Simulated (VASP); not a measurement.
Input of a VASP 6.6.1 run:

The input INCAR:

```
PREC     = Accurate       # precision mode
ENCUT    = 410            # plane-wave cutoff, eV
EDIFF    = 1E-6           # SCF threshold, eV
ISMEAR   = 0              # smearing method
SIGMA    = 0.1            # smearing width, eV
LREAL    = F              # projectors in reciprocal space
LASPH    = T              # aspherical terms in the spheres
NELM     = 120            # most SCF steps
ALGO     = Normal         # electronic algorithm
ISIF     = 2              # what is computed and relaxed
LWAVE    = F              # write WAVECAR
LCHARG   = F              # write CHGCAR
LDIPOL   = T            
IDIPOL   = 3            
DIPOL    = 0.5 0.5 0.294
GGA      = PE             # functional
NBANDS   = 20             # bands
GGA_COMPAT= F            
NELMDL   = -8
```

File KPOINTS:

```
Automatic mesh
0
Gamma
  4 4 1
```

File POSCAR:

```
ZrGe
1.0
    3.6979833071      0.5983816285      0.0000000000
   -0.5997144386      3.6977673947      0.0000000000
    0.0000000000      0.0000000000     23.8000000000
Zr Ge
1 1
Direct
    0.0000000000      0.0000000000      0.2941176471
    0.5000000000      0.5000000000      0.2941176471
```

Potentials or basis: VASP PAW PBE potentials, release 64 (Zr_sv, Ge_d).

Run with:

```console
$ cat potpaw_PBE.64/Zr_sv/POTCAR potpaw_PBE.64/Ge_d/POTCAR > POTCAR
$ mpirun -np 1 vasp_std > vasp.out
```

Estimate the band gap on the k mesh.

zero (bands 13 and 14 overlap by 0.05 eV).

Caveat: the k points lie up to 0.42 Å⁻¹ apart.

The PBE single point behind this (2 atoms in its input) needed 59 s on one MPI rank of Intel Xeon 8481C. The host was shared, so the time is rough.
